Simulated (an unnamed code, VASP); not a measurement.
# InAs in VASP and in the unnamed code

```
In As
1.0
    -0.14387    2.87730    2.87730
     2.73344    0.00000    2.73344
     2.87730    2.87730   -0.14387
In As
1 1
Direct
  0.50000 0.50000 0.50000
  0.00000 0.00000 0.00000
```

Change from the starting cell: strain -0.1000 x Voigt [0, 0, 0, 0, 1, 0], atoms carried along.

Alike in both runs: task single point; functional r2SCAN; k mesh 14 × 14 × 14; occupations gaussian, width 0.15 eV; no spin polarisation.

|  | VASP | unnamed code |
| --- | --- | --- |
| version | VASP 6.6.1 | unnamed code |
| potentials or method | VASP PAW PBE potentials, release 64 (In_d, As) | scalar-relativistic, plane waves, PAW |
| plane-wave cutoff (eV) | 520 | 500 |
| valence electrons in the cell | 18 | 28 |

```tsv
	VASP	unnamed code	unnamed code less VASP
gap on the k mesh at the Fermi level (eV)	none	none	-
pressure (GPa)	-2.1	-2.2	-0.07
traceless stress, the component that is largest in VASP (GPa)	1.98	1.99	+0.004
```

VASP's potentials were made for PBE, not for r2SCAN. A gap of «none» marks a metal or a gap that the smearing closes. VASP's potentials hold 18 valence electrons a cell and the unnamed code's 28, so a difference there can come from the potentials and not from the codes.
